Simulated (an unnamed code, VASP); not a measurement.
# One calculation of NaMgBr3, two programs

The input INCAR:

```
SYSTEM = NaMgBr3
ALGO = Normal
EDIFF = 1E-7
ENCUT = 520
GGA = PE
ISIF = 2
ISMEAR = 0
LASPH = .True.
LCHARG = .False.
LREAL = .False.
LWAVE = .False.
NBANDS = 23
NELM = 60
PREC = Accurate
SIGMA = 0.01
```

Contents of KPOINTS:

```
k-points
0
Gamma
  6 6 6
  0 0 0
```

Contents of POSCAR:

```
NaMgBr3
1.0
    5.2688032125      0.0000000000      0.0000000000
    0.0000000000      5.2688032125      0.0000000000
    0.0000000000      0.0000000000      5.2688032125
Na Mg Br
1 1 3
Direct
    0.0000000000      0.0000000000      0.0000000000
    0.5000000000      0.5000000000      0.5000000000
    0.5000000000      0.5000000000      0.0000000000
    0.5000000000      0.0000000000      0.5000000000
    0.0000000000      0.5000000000      0.5000000000
```

Input for the unnamed code:

```yaml
crystal:
  lattice:
    - [5.2688032125, 0.0, 0.0]
    - [0.0, 5.2688032125, 0.0]
    - [0.0, 0.0, 5.2688032125]
  atoms:
    - { symbol: Na, position: [0.0, 0.0, 0.0] }
    - { symbol: Mg, position: [0.5, 0.5, 0.5] }
    - { symbol: Br, position: [0.5, 0.5, 0.0] }
    - { symbol: Br, position: [0.5, 0.0, 0.5] }
    - { symbol: Br, position: [0.0, 0.5, 0.5] }
kpoints:
  mp_grid: { grid: [6, 6, 6] }
  band_path:
    path: [[0.0, 0.0, 0.0], [0.0, 0.5, 0.0], [0.5, 0.5, 0.0], [0.5, 0.5, 0.5]]
    npoints: 1
hamiltonian:
  xc: pbe
scf:
  occupations: { method: fixed }
  n_extra_bands: 5
output:
  forces: true
  stress: true
  eigenvalues: true
```

Alike in both runs: task single point; functional PBE; k mesh 6 × 6 × 6; no spin polarisation.

|  | VASP | unnamed code |
| --- | --- | --- |
| version | VASP 6.6.1 | unnamed code |
| potentials or method | VASP PAW PBE potentials, release 64 (Na_pv, Mg, Br) | plane waves, PAW |
| plane-wave cutoff (eV) | 520 | 420 |
| occupations | gaussian, width 0.01 eV | fixed |
| valence electrons in the cell | 30 | 40 |

```csv
,VASP,unnamed code,unnamed code less VASP
gap on the k mesh at the Fermi level (eV),2.83,2.85,+0.020
pressure (GPa),0.6,0.7,+0.07
```

VASP's potentials hold 30 valence electrons a cell and the unnamed code's 40, so a difference there can come from the potentials and not from the codes.

Cost of the runs:

|  | unnamed code | VASP |
| --- | --- | --- |
| wall time | 2.8 s | not given |
| run on | 2 threads | 1 core |
| processor | Arm Neoverse V1 | Intel Xeon Platinum 8488C (Sapphire Rapids) |
| launch command | `dft run input.yaml --threads 2 --pin off --max-ram 3686MiB --backend cpu --events-out ev --progress --plain --runs-dir out` | `mpirun -np 1 vasp_std > vasp.out` |

Each run was timed once on a host shared with other jobs, which can slow it. A time includes anything else that the run computed. The unnamed code was a development build. These times show the scale of the cost.
